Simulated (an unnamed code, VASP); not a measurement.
## BaTe in VASP and in the unnamed code

The input INCAR:

```
ALGO     = Normal         # electronic algorithm
EDIFF    = 1E-8           # SCF threshold, eV
ENCUT    = 520            # plane-wave cutoff, eV
GGA      = PE             # functional
ISIF     = 2              # what is computed and relaxed
ISMEAR   = -1             # smearing method
LASPH    = True           # aspherical terms in the spheres
LCHARG   = False          # write CHGCAR
LEFG     = True         
LREAL    = False          # projectors in reciprocal space
LWAVE    = False          # write WAVECAR
NBANDS   = 15             # bands
NELM     = 100            # most SCF steps
PREC     = Accurate       # precision mode
SIGMA    = 0.05           # smearing width, eV
```

KPOINTS

```
k-points
0
Gamma
  5 5 5
```

POSCAR

```
BaTe
1.0
    0.0000000000      3.4100000000      3.4100000000
    3.4100000000      0.0000000000      3.4100000000
    3.4100000000      3.4100000000      0.0000000000
Ba Te
1 1
Direct
    0.0000000000      0.0000000000      0.0000000000
    0.5000000000      0.5000000000      0.5000000000
```

Input for the unnamed code:

```yaml
crystal:
  lattice:
    - [0.0, 3.41, 3.41]
    - [3.41, 0.0, 3.41]
    - [3.41, 3.41, 0.0]
  atoms:
    - { symbol: Ba, position: [0.0, 0.0, 0.0] }
    - { symbol: Te, position: [0.5, 0.5, 0.5] }
kpoints:
  mp_grid: { grid: [5, 5, 5] }
scf:
  occupations: { method: fermi_dirac, width: 0.05 }
hamiltonian:
  xc: pbe
  pseudopotentials: { kind: paw }
output:
  forces: true
  stress: true
  eigenvalues: true
  efg: { contact_densities: true }
```

Alike in both runs: task electric field gradients; functional PBE; k mesh 5 × 5 × 5; occupations fermi-dirac, width 0.05 eV; no spin polarisation.

|  | VASP | unnamed code |
| --- | --- | --- |
| version | VASP 6.6.1 | unnamed code |
| potentials or method | VASP PAW PBE potentials, release 64 (Ba_sv, Te) | PAW with the unnamed code's default frozen-core files, scalar-relativistic |
| plane-wave cutoff (eV) | 520 | 420 |
| valence electrons in the cell | 16 | 26 |

```tsv
	VASP	unnamed code	unnamed code less VASP
pressure (GPa)	4.3	3.8	-0.44
```

VASP's potentials hold 16 valence electrons a cell and the unnamed code's 26, so a difference there can come from the potentials and not from the codes.

Spin-orbit coupling is off throughout.
